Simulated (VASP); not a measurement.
# TlPdN (Cmmm) in VASP: notebook

Runs on TlPdN. Level: PBE. Tasks: relaxation of cell and atoms.

All numbers are computed with VASP 6.6.1; they aren't measurements. Logs are shortened: lines on timing, memory, paths and dates and some standing lists are left out, and cuts for length are marked.

## (1) The cell of the first run

Symmetry: Cmmm, No. 65, orthorhombic system. The conventional cell has a = 5.859 Å, b = 6.125 Å, c = 3.855 Å, α = 90.00°, β = 90.00°, γ = 90.00°. Tl (site symmetry mmm) has 2 N at 1.93 Å within 2.6 Å. Pd (site symmetry mmm) has 4 Tl at 2.93 to 3.06 Å and 8 N at 3.51 to 3.62 Å and 2 Pd at 3.85 Å within 3.9 Å. N (site symmetry mmm) has 2 Tl at 1.93 Å within 2.6 Å.

The cell was generated, and may not be a known phase.

## (2) Relaxation of cell and atoms, PBE

Input file INCAR:

```
ALGO = Normal
EDIFF = 1E-7
EDIFFG = -0.08
ENCUT = 600
GGA = PE
GGA_COMPAT = False
IBRION = 2
ISIF = 3
ISMEAR = 0
LASPH = True
LCHARG = False
LREAL = False
LWAVE = False
NELM = 120
NELMIN = 4
NSW = 36
PREC = Accurate
SIGMA = 0.15
```

Input file KPOINTS:

```
k-points
0
Gamma
  3 3 4
```

Input file POSCAR:

```
TlPdN
1.0
    2.9296750700     -3.0624233700      0.0000000000
    2.9296750700      3.0624233700      0.0000000000
    0.0000000000      0.0000000000      3.8549068400
Tl Pd N
1 1 1
Direct
    0.5000000000      0.5000000000      0.0000000000
    0.0000000000      0.0000000000      0.0000000000
    0.5000000000      0.5000000000      0.5000000000
```

Potentials or basis: VASP PAW PBE potentials, release 64 (Tl_d, Pd, N).

Command:

```
$ cat potpaw_PBE.64/Tl_d/POTCAR potpaw_PBE.64/Pd/POTCAR potpaw_PBE.64/N/POTCAR > POTCAR
$ mpirun -np 1 vasp_std > vasp.out
```

OUTCAR:

```text
EDIFF = 1E-7
   EDIFFG = -0.08
   ENCUT = 600
   GGA = PE
   IBRION = 2
   ISIF = 3
   ISMEAR = 0
   LASPH = True
   LREAL = False
   NELM = 120
   NELMIN = 4
   NSW = 36
   PREC = Accurate

 ion  position               nearest neighbor table
   1  0.500  0.500  0.000-   3 1.93   3 1.93   2 2.93   2 2.93   2 3.06   2 3.06
   2  0.000  0.000  0.000-   1 2.93   1 2.93   1 3.06   1 3.06
   3  0.500  0.500  0.500-   1 1.93   1 1.93

  LATTYP: Found a base centered orthorhombic cell.
 ALAT       =     5.8593501400
 B/A-ratio  =     1.0453116120
 C/A-ratio  =     0.6579068920

  Lattice vectors:

 A1 = (   2.9296750700,  -3.0624233700,   0.0000000000)
 A2 = (   2.9296750700,   3.0624233700,   0.0000000000)
 A3 = (   0.0000000000,   0.0000000000,   3.8549068400)

Analysis of symmetry for initial positions (statically):
=====================================================================
 Subroutine PRICEL returns:
 Original cell was already a primitive cell.

 Routine SETGRP: Setting up the symmetry group for a
 base centered orthorhombic supercell.

 Subroutine GETGRP returns: Found  8 space group operations
 (whereof  8 operations were pure point group operations)
 out of a pool of  8 trial point group operations.

The static configuration has the point symmetry D_2h.

Analysis of symmetry for dynamics (positions and initial velocities):
=====================================================================
 Subroutine PRICEL returns:
 Original cell was already a primitive cell.

 Routine SETGRP: Setting up the symmetry group for a
 base centered orthorhombic supercell.

 Subroutine GETGRP returns: Found  8 space group operations
 (whereof  8 operations were pure point group operations)
 out of a pool of  8 trial point group operations.

The dynamic configuration has the point symmetry D_2h.

 Subroutine INISYM returns: Found  8 space group operations
 (whereof  8 operations are pure point group operations),
 and found     1 'primitive' translations

----------------------------------------------------------------------------------------

                                     Primitive cell

  volume of cell :      69.1717

  direct lattice vectors                    reciprocal lattice vectors
     2.929675070 -3.062423370  0.000000000     0.170667391 -0.163269391  0.000000000
     2.929675070  3.062423370  0.000000000     0.170667391  0.163269391  0.000000000
     0.000000000  0.000000000  3.854906840     0.000000000  0.000000000  0.259409641

  length of vectors
     4.238093075  4.238093075  3.854906840     0.236186902  0.236186902  0.259409641

  position of ions in fractional coordinates (direct lattice)
     0.500000000  0.500000000  0.000000000
     0.000000000  0.000000000  0.000000000
     0.500000000  0.500000000  0.500000000

  ion indices of the primitive-cell ions
   primitive index   ion index
                 1           1
                 2           2
                 3           3

----------------------------------------------------------------------------------------

 KPOINTS: k-points

Automatic generation of k-mesh.
 Grid dimensions read from file:
 generate k-points for:    3    3    4

 Generating k-lattice:

  Cartesian coordinates                     Fractional coordinates (reciprocal lattice)
     0.056889130 -0.054423130  0.000000000     0.333333333  0.000000000  0.000000000
     0.056889130  0.054423130  0.000000000     0.000000000  0.333333333  0.000000000
     0.000000000  0.000000000  0.064852410     0.000000000  0.000000000  0.250000000

  Length of vectors
     0.078728967  0.078728967  0.064852410

  Shift w.r.t. Gamma in fractional coordinates (k-lattice)
     0.000000000  0.000000000  0.000000000

 Subroutine IBZKPT returns following result:
 ===========================================

 Found     12 irreducible k-points:

 Following reciprocal coordinates:
            Coordinates               Weight
  0.000000  0.000000  0.000000      1.000000
  0.333333 -0.000000  0.000000      4.000000
  0.333333  0.333333  0.000000      2.000000
 -0.333333  0.333333  0.000000      2.000000
  0.000000  0.000000  0.250000      2.000000
  0.333333 -0.000000  0.250000      8.000000
  0.333333  0.333333  0.250000      4.000000
 -0.333333  0.333333  0.250000      4.000000
  0.000000  0.000000  0.500000      1.000000
  0.333333 -0.000000  0.500000      4.000000
  0.333333  0.333333  0.500000      2.000000
 -0.333333  0.333333  0.500000      2.000000
   k-points           NKPTS =     12   k-points in BZ     NKDIM =     12   number of bands    NBANDS=     18
   number of dos      NEDOS =    301   number of ions     NIONS =      3
   total plane-waves  NPLWV =  41472
   dimension x,y,z NGX =    36 NGY =   36 NGZ =   32
   dimension x,y,z NGXF=    72 NGYF=   72 NGZF=   64
   ions per type =               1   1   1
   NGX,Y,Z   is equivalent  to a cutoff of  14.12, 14.12, 13.80 a.u.
   NGXF,Y,Z  is equivalent  to a cutoff of  28.24, 28.24, 27.60 a.u.
 SYSTEM =  unknown system
   PREC   = accura    normal or accurate (medium, high low for compatibility)
   ISTART =      0    job   : 0-new  1-cont  2-samecut
   ICHARG =      2    charge: 1-file 2-atom 10-const
   ISPIN  =      1    spin polarized calculation?
   LNONCOLLINEAR =      F non collinear calculations
   LSORBIT =      F    spin-orbit coupling
   LASPH  =      T    aspherical Exc in radial PAW
   ENCUT  =  600.0 eV  44.10 Ry    6.64 a.u.   8.46  8.46  7.70*2*pi/ulx,y,z
   NELM   =    120;   NELMIN=  4; NELMDL= -5     # of ELM steps
   EDIFF  = 0.1E-06   stopping-criterion for ELM
   LREAL  =      F    real-space projection
   EDIFFG = -.8E-01   stopping-criterion for IOM
   NSW    =     36    number of steps for IOM
   IBRION =      2    ionic relax: 0-MD 1-quasi-New 2-CG
   NFREE  =      1    steps in history (QN), initial steepest desc. (CG)
   ISIF   =      3    stress and relaxation
   ISYM   =      2    0-nonsym 1-usesym 2-fastsym
   POTIM  = 0.5000    time-step for ionic-motion
   TEBEG  =    0.0;   TEEND  =   0.0 temperature during run
   PSTRESS=    0.0 pullay stress
   NELECT =      28.0000    total number of electrons
   NUPDOWN=      -1.0000    fix difference up-down
   EMIN   =  10.00;   EMAX   =-10.00  energy-range for DOS
   EFERMI =   0.00;   METHOD = LEGACY
   ISMEAR =     0;   SIGMA  =   0.15  broadening in eV -4-tet -1-fermi 0-gaus
   EFERMI_NEDOS =   21; number of points for ismear=-14 and -15
   IALGO  =     38    algorithm
   IMIX   =      4    mixing-type and parameters
     AMIX     =   0.40;   BMIX     =  1.00
     AMIX_MAG =   1.60;   BMIX_MAG =  1.00
  volume/ion in A,a.u.               =      23.06       155.60
  Fermi-wavevector in a.u.,A,eV,Ry     =   1.211020  2.288496 19.953889  1.466569
  Thomas-Fermi vector in A             =   2.346549
   LORBIT       =      0    0 simple, 1 ext, 2 COOP (PROOUT), +10 PAW based schemes
   GGA     = PE    functional components
   LHFCALC =     F    Hartree Fock is set to
   AEXX    =    0.0000 exact exchange contribution
   IVDW    =     0    specifies the selected vdW correction
   LEPSILON=     F    determine dielectric tensor
   LRPA    =     F    only Hartree local field effects (RPA)
 conjugate gradient relaxation of ions
 non-spin polarized calculation
 Gauss-broadening in eV      SIGMA  =   0.15
  energy-cutoff  :      600.00
  volume of cell :       69.17
 maximum number of plane-waves:      2333
 NGX is ok and might be reduce to    36

--------------------------------------- Ionic step        1  -------------------------------------------

 number of electron      28.0000002 magnetization

 Free energy of the ion-electron system (eV)
  ---------------------------------------------------
  ext. energy  EPLUGINS =         0.00000000
  ---------------------------------------------------
  free energy    TOTEN  =       -10.51674652 eV

  energy without entropy =      -10.49605484  energy(sigma->0) =      -10.50640068

------------------------ aborting loop because EDIFF is reached ----------------------------------------

  FORCE on cell =-STRESS in cart. coord.  units (eV):
  Direction    XX          YY          ZZ          XY          YZ          ZX
  --------------------------------------------------------------------------------------
  -------------------------------------------------------------------------------------
  Total       -1.9719827     -2.2967629      7.2682399      0.0000000      0.0000000      0.0000000
  in kB      -45.6756908    -53.1983523    168.3492817      0.0000000      0.0000000      0.0000000
  external PRESSURE =      23.1584129 kB  Pullay stress =       0.0000000 kB
[... 59 lines left out ...]
  energy  without entropy=      -10.6953057824  energy(sigma->0) =      -10.71269066

--------------------------------------- Ionic step        3  -------------------------------------------

 number of electron      27.9999999 magnetization

 E-fermi :   3.0800     XC(G=0):  -9.3458

 val. band max:        3.0664847723   @ k =   0.3333  -0.0000   0.5000
 cond. band min:       3.0866969534   @ k =  -0.3333   0.3333   0.5000
 fundamental gap:      0.0202121811
 Fermi energy:         3.0800148194

 k-point     1 :       0.0000    0.0000    0.0000
  band No.  band energies     occupation
      1     -11.8494      2.00000
      2      -8.0861      2.00000
      3      -8.0686      2.00000
      4      -7.9193      2.00000
      5      -7.9011      2.00000
      6      -6.8596      2.00000
[... 10 lines left out ...]
     17       8.1046      0.00000
     18       8.2752      0.00000
[... 448 lines left out ...]
  energy  without entropy=      -10.8888861851  energy(sigma->0) =      -10.89975455

--------------------------------------- Ionic step        9  -------------------------------------------

 number of electron      27.9999998 magnetization

 Free energy of the ion-electron system (eV)
  ---------------------------------------------------
  ext. energy  EPLUGINS =         0.00000000
  ---------------------------------------------------
  free energy    TOTEN  =       -10.91258438 eV

  energy without entropy =      -10.89063197  energy(sigma->0) =      -10.90160818

 E-fermi :   4.0264     XC(G=0):  -9.8706

 val. band max:        3.9820530382   @ k =  -0.3333   0.3333   0.5000
 cond. band min:       4.0291825288   @ k =   0.3333  -0.0000   0.5000
 fundamental gap:      0.0471294906
 Fermi energy:         4.0264080160

 k-point     1 :       0.0000    0.0000    0.0000
  band No.  band energies     occupation
      1     -11.1276      2.00000
      2      -7.3665      2.00000
      3      -7.3480      2.00000
      4      -7.0898      2.00000
      5      -7.0880      2.00000
      6      -6.2555      2.00000
[... 10 lines left out ...]
     17       9.4573      0.00000
     18       9.4650      0.00000
[... 259 lines left out ...]
  FREE ENERGIE OF THE ION-ELECTRON SYSTEM (eV)
  ---------------------------------------------------
  free  energy   TOTEN  =       -10.9125843834 eV

  energy  without entropy=      -10.8906319705  energy(sigma->0) =      -10.90160818

 reached required accuracy - stopping structural energy minimisation
```

Run time: 2.2 min. Hardware: 1 thread of Intel Xeon (Emerald Rapids), shared host; peak memory 0.22 GiB.

Results:

- Free energy: -10.9126 eV
- Relaxed volume: 21.34 Å³/atom
- Relaxed cell: a = 3.950 Å, b = 3.950 Å, c = 4.103 Å, α = 90.00°, β = 90.00°, γ = 90.13°
- Space group after relaxing (to 0.1 Å): P4/mmm (No. 123)
- Energy gained by relaxing: 131.9 meV/atom
- Ionic steps: 9
- Pressure after relaxing: 0.0 GPa
- Band gap on the k mesh: zero (bands 14 and 15 overlap by 1.24 eV)

Stress tensor (GPa, compression positive):
```
 0.00  0.00  0.00
 0.00 -0.18  0.00
 0.00  0.00  0.05
```

The path:
```
step  energy change (eV)  largest force (eV/Å)  pressure (GPa)  volume (Å³)
   1              0.0000                0.0000            2.32        69.17
   2             -0.2133                0.0000           -5.58        72.04
   3             -0.2730                0.0000           -4.02        71.07
   4             -0.3765                0.0000           -1.74        66.08
   5             -0.3867                0.0000           -0.53        64.36
   6             -0.3868                0.0000           -0.42        64.22
   7             -0.3939                0.0000            0.42        63.66
   8             -0.3939                0.0000            0.38        63.69
   9             -0.3958                0.0000           -0.04        64.01
```

Final structure:
```xyz
3
Lattice="2.7898 -2.7960 0.0000 2.7898 2.7960 0.0000 0.0000 0.0000 4.1031" Properties=species:S:1:pos:R:3 pbc="T T T"
Tl    2.7898    0.0000    0.0000
Pd    2.7898   -2.7960    0.0000
N     2.7898    0.0000    2.0515
```

Levels at points of the mesh, in eV from the Fermi level:
| k point | band 11 | band 12 | band 13 | band 14 | band 15 | band 16 | band 17 | band 18 |
| --- | --- | --- | --- | --- | --- | --- | --- | --- |
| (0.00, 0.00, 0.00) | -1.29 | -1.25 | -1.24 | -1.14 | -1.14 | 5.22 | 5.43 | 5.44 |
| (0.00, 0.00, 0.50) | -1.23 | -0.81 | 0.10 | 0.10 | 2.66 | 2.73 | 4.13 | 4.15 |

Caveat: the k points lie up to 0.53 Å⁻¹ apart in the final cell, too coarse for converged energies and pressures of a metal; spin-orbit coupling is left out, which moves the levels of the heavy elements.

## (3) Relaxation of cell and atoms, PBE

This run uses another cell than the first one, of 21.13 Å³/atom.

Input file INCAR:

```
  PREC = Accurate
  ENCUT = 600
  EDIFF = 1E-7
  ISMEAR = 0
  SIGMA = 0.15
  LREAL = F
  LASPH = T
  NELM = 120
  ALGO = Normal
  ISIF = 3
  LWAVE = F
  LCHARG = F
  GGA = PE
  IBRION = 2
  NSW = 36
  EDIFFG = -0.08
  GGA_COMPAT = F
  NELMIN = 4
```

Input file KPOINTS:

```
Automatic mesh
0
Gamma
  4 4 3
```

Input file POSCAR:

```
TlPdN
1.0
    2.3448489300     -2.6975590500      0.0000000000
    2.3448489300      2.6975590500      0.0000000000
    0.0000000000      0.0000000000      5.0109784300
Tl Pd N
1 1 1
Direct
    0.0000000000      0.0000000000      0.0000000000
    0.0000000000      0.0000000000      0.5000000000
    0.5000000000      0.5000000000      0.5000000000
```

Potentials or basis: VASP PAW PBE potentials, release 64 (Tl_d, Pd, N).

Command:

```
$ cat potpaw_PBE.64/Tl_d/POTCAR potpaw_PBE.64/Pd/POTCAR potpaw_PBE.64/N/POTCAR > POTCAR
$ mpirun -np 1 vasp_std > vasp.out
```

It took 2.6 min on 1 thread of Intel Xeon 8481C, shared host; peak memory 0.21 GiB.

The run converged. Its results:

| Property | Result |
| --- | --- |
| Free energy | -13.5538 eV |
| Relaxed volume | 18.82 Å³/atom |
| Relaxed cell | a = 3.059 Å, b = 3.059 Å, c = 6.122 Å, α = 90.00°, β = 90.00°, γ = 99.79° |
| Space group after relaxing (to 0.1 Å) | Cmmm (No. 65) |
| Energy gained by relaxing | 581.4 meV/atom |
| Ionic steps | 11 |
| Pressure after relaxing | -0.2 GPa |
| Band gap on the k mesh | zero (bands 14 and 15 overlap by 1.74 eV) |

Stress tensor (GPa, compression positive):
```
 0.29  0.00  0.00
 0.00 -0.54  0.00
 0.00  0.00 -0.22
```

The path:
| step | energy change (eV) | largest force (eV/Å) | pressure (GPa) | volume (Å³) |
| --- | --- | --- | --- | --- |
| 1 | 0.0000 | 0.0000 | -5.34 | 63.39 |
| 2 | -1.4082 | 0.0000 | -4.44 | 56.40 |
| 3 | -1.3124 | 0.0000 | 18.48 | 49.79 |
| 4 | -1.6505 | 0.0000 | 1.01 | 53.88 |
| 5 | -1.6667 | 0.0000 | 4.74 | 52.67 |
| 6 | -1.6698 | 0.0000 | 3.96 | 52.91 |
| 7 | -1.7266 | 0.0000 | -1.29 | 56.27 |
| 8 | -1.7266 | 0.0000 | -1.34 | 56.31 |
| 9 | -1.7414 | 0.0000 | 0.42 | 56.24 |
| 10 | -1.7416 | 0.0000 | 0.23 | 56.25 |
| 11 | -1.7442 | 0.0000 | -0.16 | 56.47 |

Final structure:
```
Tl Pd N
1.0
     1.97072   -2.34000    0.00000
     1.97072    2.34000    0.00000
     0.00000    0.00000    6.12242
Tl Pd N
1 1 1
Direct
  0.00000 0.00000 0.00000
  0.00000 0.00000 0.50000
  0.50000 0.50000 0.50000
```

Levels at points of the mesh, in eV from the Fermi level:
```csv
k point,band 11,band 12,band 13,band 14,band 15,band 16,band 17,band 18
"(0.00, 0.00, 0.00)",-2.52,-2.02,-1.88,-1.79,-1.35,1.63,5.20,9.59
"(0.50, 0.00, 0.00)",-2.18,-1.68,-1.60,-0.02,0.95,1.61,3.48,7.95
"(0.50, 0.50, 0.00)",-3.05,-1.67,-1.50,-0.70,-0.07,0.27,2.72,4.73
```

Caveat: the k points lie up to 0.52 Å⁻¹ apart in the final cell, too coarse for converged energies and pressures of a metal; a cell axis changed by over 15 % at a fixed basis, so the end point is rough; spin-orbit coupling is left out, which moves the levels of the heavy elements.

The gap in the log of VASP goes by the Fermi energy; the results here count the filled bands.